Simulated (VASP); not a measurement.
# CsGaCl2 (P1) in VASP: single point with PBE

Aim: the single point of CsGaCl2 with PBE.

Program: VASP 6.6.1. These are calculated values, not measurements. Logs are shortened: lines on timing, memory, paths and dates and some standing lists are left out, and cuts for length are marked.

**1. The cell of the first run**

The typed cell holds 8 atoms: a = 5.093 Å, b = 5.037 Å, c = 16.353 Å, α = 112.02°, β = 84.99°, γ = 115.48°.

**2. Single point, PBE**

INCAR

```
SYSTEM = CsGaCl2
ALGO = Normal ; EDIFF = 1E-6
ENCUT = 520 ; GGA = PE
ISIF = 2 ; ISMEAR = 0
LASPH = .True. ; LCHARG = .False.
LREAL = .False. ; LWAVE = .False.
NBANDS = 46 ; NELM = 80
PREC = Accurate ; SIGMA = 0.1
```

KPOINTS

```
k-points
0
Gamma
  3 3 1
  0 0 0
```

POSCAR

```
CsGaCl2
1.0
    5.0834619698      0.2260460834      0.2224406970
   -2.3258794385      4.3740675534     -0.9123875814
    0.8744742881     -3.2577217765     16.0011558633
Cs Ga Cl
2 2 4
Direct
   -0.0048235127     -0.0023067754      0.2501186164
    0.0068325807      0.0044746514      0.7500033563
   -0.3496992470     -0.2433946649      0.4877449718
    0.3442542435      0.2382688368      1.0118764420
    0.3796228535      0.8201858997      0.3762331978
    0.3994222683      0.8248041709      0.8744909548
    0.6103373381      0.1751959750      0.1242886232
    0.6140534756      0.1827719063      0.6252438377
```

Potentials or basis: VASP PAW PBE potentials, release 64 (Cs_sv, Ga_d, Cl).

Run with:

```
> cat potpaw_PBE.64/Cs_sv/POTCAR potpaw_PBE.64/Ga_d/POTCAR potpaw_PBE.64/Cl/POTCAR > POTCAR
> mpirun -np 1 vasp_std > vasp.out
```

OUTCAR:

```text
SYSTEM = CsGaCl2
   EDIFF = 1E-6
   ENCUT = 520
   GGA = PE
   ISIF = 2
   ISMEAR = 0
   LASPH = .True.
   LREAL = .False.
   NELM = 80
   PREC = Accurate

 ion  position               nearest neighbor table
   1  0.995  0.998  0.250-
   2  0.007  0.004  0.750-
   3  0.650  0.757  0.488-   8 2.52   5 2.57
   4  0.344  0.238  0.012-   6 2.52   7 2.56
   5  0.380  0.820  0.376-   3 2.57
   6  0.399  0.825  0.874-   4 2.52
   7  0.610  0.175  0.124-   4 2.56
   8  0.614  0.183  0.625-   3 2.52

  LATTYP: Found a triclinic cell.
 ALAT       =     5.4075256441
 B/A-ratio  =     0.9418993524
 C/A-ratio  =     3.1205238134
 COS(alpha) =     0.0011313897
 COS(beta)  =     0.3759055618
 COS(gamma) =     0.5411451081

  Lattice vectors:

 A1 = (  -2.7575825313,  -4.6001136368,   0.6899468844)
 A2 = (  -5.0834619698,  -0.2260460834,  -0.2224406970)
 A3 = (   1.0197020576, -10.0905269671, -13.4864338161)

Analysis of symmetry for initial positions (statically):
=====================================================================
 Subroutine PRICEL returns:
 Original cell was already a primitive cell.

 Routine SETGRP: Setting up the symmetry group for a
 triclinic supercell.

 Subroutine GETGRP returns: Found  1 space group operations
 (whereof  1 operations were pure point group operations)
 out of a pool of  2 trial point group operations.

The static configuration has the point symmetry C_1 .

Analysis of symmetry for dynamics (positions and initial velocities):
=====================================================================
 Subroutine PRICEL returns:
 Original cell was already a primitive cell.

 Routine SETGRP: Setting up the symmetry group for a
 triclinic supercell.

 Subroutine GETGRP returns: Found  1 space group operations
 (whereof  1 operations were pure point group operations)
 out of a pool of  2 trial point group operations.

The dynamic configuration has the point symmetry C_1 .

 Subroutine INISYM returns: Found  1 space group operations
 (whereof  1 operations are pure point group operations),
 and found     1 'primitive' translations

----------------------------------------------------------------------------------------

                                     Primitive cell

  volume of cell :     349.7496

  direct lattice vectors                    reciprocal lattice vectors
     5.083461970  0.226046083  0.222440697     0.191616630  0.104128508  0.010727843
    -2.325879438  4.374067553 -0.912387581    -0.012413593  0.232013870  0.047914789
     0.874474288 -3.257721776 16.001155863    -0.003371590  0.011781909  0.065078458

  length of vectors
     5.093344902  5.037324014 16.352811545     0.218345519  0.237234820  0.066222252

  position of ions in fractional coordinates (direct lattice)
     0.995176487  0.997693225  0.250118616
     0.006832581  0.004474651  0.750003356
     0.650300753  0.756605335  0.487744972
     0.344254244  0.238268837  0.011876442
     0.379622854  0.820185900  0.376233198
     0.399422268  0.824804171  0.874490955
     0.610337338  0.175195975  0.124288623
     0.614053476  0.182771906  0.625243838

  ion indices of the primitive-cell ions
   primitive index   ion index
                 1           1
                 2           2
                 3           3
                 4           4
                 5           5
                 6           6
                 7           7
                 8           8

----------------------------------------------------------------------------------------

 KPOINTS: k-points

Automatic generation of k-mesh.
 Grid dimensions read from file:
 generate k-points for:    3    3    1

 Generating k-lattice:

  Cartesian coordinates                     Fractional coordinates (reciprocal lattice)
     0.063872210  0.034709503  0.003575948     0.333333333 -0.000000000  0.000000000
    -0.004137864  0.077337957  0.015971596     0.000000000  0.333333333 -0.000000000
    -0.003371590  0.011781909  0.065078458     0.000000000 -0.000000000  1.000000000

  Length of vectors
     0.072781840  0.079078273  0.066222252

  Shift w.r.t. Gamma in fractional coordinates (k-lattice)
     0.000000000  0.000000000  0.000000000

 Subroutine IBZKPT returns following result:
 ===========================================

 Found      5 irreducible k-points:

 Following reciprocal coordinates:
            Coordinates               Weight
  0.000000  0.000000  0.000000      1.000000
  0.333333 -0.000000 -0.000000      2.000000
  0.000000  0.333333  0.000000      2.000000
  0.333333  0.333333  0.000000      2.000000
 -0.333333  0.333333  0.000000      2.000000
   k-points           NKPTS =      5   k-points in BZ     NKDIM =      5   number of bands    NBANDS=     46
   number of dos      NEDOS =    301   number of ions     NIONS =      8
   total plane-waves  NPLWV = 201600
   dimension x,y,z NGX =    40 NGY =   40 NGZ =  126
   dimension x,y,z NGXF=    80 NGYF=   80 NGZF=  252
   ions per type =               2   2   4
   NGX,Y,Z   is equivalent  to a cutoff of  13.06, 13.20, 12.81 a.u.
   NGXF,Y,Z  is equivalent  to a cutoff of  26.11, 26.40, 25.62 a.u.
 SYSTEM =  CsGaCl2
   PREC   = accura    normal or accurate (medium, high low for compatibility)
   ISTART =      0    job   : 0-new  1-cont  2-samecut
   ICHARG =      2    charge: 1-file 2-atom 10-const
   ISPIN  =      1    spin polarized calculation?
   LNONCOLLINEAR =      F non collinear calculations
   LSORBIT =      F    spin-orbit coupling
   LASPH  =      T    aspherical Exc in radial PAW
   ENCUT  =  520.0 eV  38.22 Ry    6.18 a.u.   9.47  9.37 30.41*2*pi/ulx,y,z
   NELM   =     80;   NELMIN=  2; NELMDL= -5     # of ELM steps
   EDIFF  = 0.1E-05   stopping-criterion for ELM
   LREAL  =      F    real-space projection
   EDIFFG = 0.1E-04   stopping-criterion for IOM
   NSW    =      0    number of steps for IOM
   IBRION =     -1    ionic relax: 0-MD 1-quasi-New 2-CG
   NFREE  =      0    steps in history (QN), initial steepest desc. (CG)
   ISIF   =      2    stress and relaxation
   ISYM   =      2    0-nonsym 1-usesym 2-fastsym
   POTIM  = 0.5000    time-step for ionic-motion
   TEBEG  =    0.0;   TEEND  =   0.0 temperature during run
   PSTRESS=    0.0 pullay stress
   NELECT =      72.0000    total number of electrons
   NUPDOWN=      -1.0000    fix difference up-down
   EMIN   =  10.00;   EMAX   =-10.00  energy-range for DOS
   EFERMI =   0.00;   METHOD = LEGACY
   ISMEAR =     0;   SIGMA  =   0.10  broadening in eV -4-tet -1-fermi 0-gaus
   EFERMI_NEDOS =   21; number of points for ismear=-14 and -15
   IALGO  =     38    algorithm
   IMIX   =      4    mixing-type and parameters
     AMIX     =   0.40;   BMIX     =  1.00
     AMIX_MAG =   1.60;   BMIX_MAG =  1.00
  volume/ion in A,a.u.               =      43.72       295.03
  Fermi-wavevector in a.u.,A,eV,Ry     =   0.966644  1.826692 12.713295  0.934401
  Thomas-Fermi vector in A             =   2.096463
   LORBIT       =      0    0 simple, 1 ext, 2 COOP (PROOUT), +10 PAW based schemes
   GGA     = PE    functional components
   LHFCALC =     F    Hartree Fock is set to
   AEXX    =    0.0000 exact exchange contribution
   IVDW    =     0    specifies the selected vdW correction
   LEPSILON=     F    determine dielectric tensor
   LRPA    =     F    only Hartree local field effects (RPA)
 non-spin polarized calculation
 Gauss-broadening in eV      SIGMA  =   0.10
  energy-cutoff  :      520.00
  volume of cell :      349.75
 maximum number of plane-waves:      9442
 NGX is ok and might be reduce to    40
   NGX = 19   NGY = 19   NGZ = 61

 number of electron      72.0000004 magnetization

 Free energy of the ion-electron system (eV)
  ---------------------------------------------------
  ext. energy  EPLUGINS =         0.00000000
  ---------------------------------------------------
  free energy    TOTEN  =       -25.31088593 eV

  energy without entropy =      -25.31088593  energy(sigma->0) =      -25.31088593

 E-fermi :  -0.5726     XC(G=0):  -6.7503

 val. band max:       -1.0744813401   @ k =  -0.3333   0.3333   0.0000
 cond. band min:       2.2786897095   @ k =   0.0000   0.3333   0.0000
 fundamental gap:      3.3531710496
 Fermi energy:        -0.5726247735

 k-point     1 :       0.0000    0.0000    0.0000
  band No.  band energies     occupation
      1     -21.2615      2.00000
      2     -21.1594      2.00000
      3     -14.6870      2.00000
      4     -14.6779      2.00000
      5     -14.6621      2.00000
      6     -14.6437      2.00000
[... 38 lines left out ...]
     45       5.0943      0.00000
     46       5.3652      0.00000

 k-point     2 :       0.3333   -0.0000   -0.0000
  band No.  band energies     occupation
      1     -21.2527      2.00000
      2     -21.1503      2.00000
      3     -14.6912      2.00000
      4     -14.6770      2.00000
      5     -14.6664      2.00000
      6     -14.6453      2.00000
[... 38 lines left out ...]
     45       5.4881      0.00000
     46       5.8141      0.00000

 k-point     3 :       0.0000    0.3333    0.0000
  band No.  band energies     occupation
      1     -21.2520      2.00000
      2     -21.1498      2.00000
      3     -14.6917      2.00000
      4     -14.6793      2.00000
      5     -14.6628      2.00000
      6     -14.6428      2.00000
[... 38 lines left out ...]
     45       5.3034      0.00000
     46       5.7354      0.00000

 k-point     4 :       0.3333    0.3333    0.0000
  band No.  band energies     occupation
      1     -21.2464      2.00000
      2     -21.1440      2.00000
      3     -14.6895      2.00000
      4     -14.6820      2.00000
      5     -14.6616      2.00000
      6     -14.6457      2.00000
[... 38 lines left out ...]
     45       5.5432      0.00000
     46       5.7563      0.00000

 k-point     5 :      -0.3333    0.3333    0.0000
  band No.  band energies     occupation
      1     -21.2496      2.00000
      2     -21.1474      2.00000
      3     -14.6878      2.00000
      4     -14.6805      2.00000
      5     -14.6600      2.00000
      6     -14.6442      2.00000
[... 38 lines left out ...]
     45       5.1908      0.00000
     46       5.4196      0.00000

------------------------ aborting loop because EDIFF is reached ----------------------------------------

  FORCE on cell =-STRESS in cart. coord.  units (eV):
  Direction    XX          YY          ZZ          XY          YZ          ZX
  --------------------------------------------------------------------------------------
  -------------------------------------------------------------------------------------
  Total       -0.0609044      0.0553831      0.0741196      0.0083416     -0.0261321     -0.0624555
  in kB       -0.2789989      0.2537058      0.3395365      0.0382123     -0.1197092     -0.2861041
  external PRESSURE =       0.1047478 kB  Pullay stress =       0.0000000 kB

 VOLUME and BASIS-vectors are now :
 -----------------------------------------------------------------------------
  energy-cutoff  :      520.00
  volume of cell :      349.75
      direct lattice vectors                 reciprocal lattice vectors
     5.083461970  0.226046083  0.222440697     0.191616630  0.104128508  0.010727843
    -2.325879438  4.374067553 -0.912387581    -0.012413593  0.232013870  0.047914789
     0.874474288 -3.257721776 16.001155863    -0.003371590  0.011781909  0.065078458

 POSITION                                       TOTAL-FORCE (eV/Angst)
 -----------------------------------------------------------------------------------
      2.95715      3.77412      3.31327        -0.000014      0.001249      0.003494
      0.68018     -2.42219     11.99836        -0.000245     -0.000966     -0.003373
      1.97253      1.86750      7.25882         0.018386     -0.010811     -0.003159
      1.20620      1.08133      0.04922        -0.016883      0.007323     -0.000787
      0.35115      2.44770      5.35628        -0.007342      0.005249     -0.006334
      0.87677      0.84919     13.32917         0.013310     -0.009969     -0.011368
      2.80383      0.49939      1.96468         0.008261     -0.005034      0.005319
      3.24317     -1.09861      9.97446        -0.015472      0.012960      0.016208
 -----------------------------------------------------------------------------------
    total drift:                               -0.000182      0.000221      0.000291

  FREE ENERGIE OF THE ION-ELECTRON SYSTEM (eV)
  ---------------------------------------------------
  free  energy   TOTEN  =       -25.3108859317 eV

  energy  without entropy=      -25.3108859317  energy(sigma->0) =      -25.31088593
```

It took 4.2 min on 1 thread of Intel Xeon 8259CL, shared host; peak memory 0.51 GiB.

Results:

```yaml
Free_energy: -25.3109 eV
Pressure: 0.0 GPa
Largest_force: 0.026 eV/Å
Band_gap_on_the_k_mesh: 3.35 eV (least direct gap 3.48 eV)
```

Forces in eV/Å, atoms in the order of the input:
```
Cs   0.000  0.001  0.003
Cs   0.000 -0.001 -0.003
Ga   0.018 -0.011 -0.003
Ga  -0.017  0.007 -0.001
Cl  -0.007  0.005 -0.006
Cl   0.013 -0.010 -0.011
Cl   0.008 -0.005  0.005
Cl  -0.015  0.013  0.016
```

Caveat: the k points lie up to 0.50 Å⁻¹ apart; spin-orbit coupling is left out, which moves the levels of the heavy elements; an odd mesh through Γ misses points on the zone boundary, where band edges can lie.
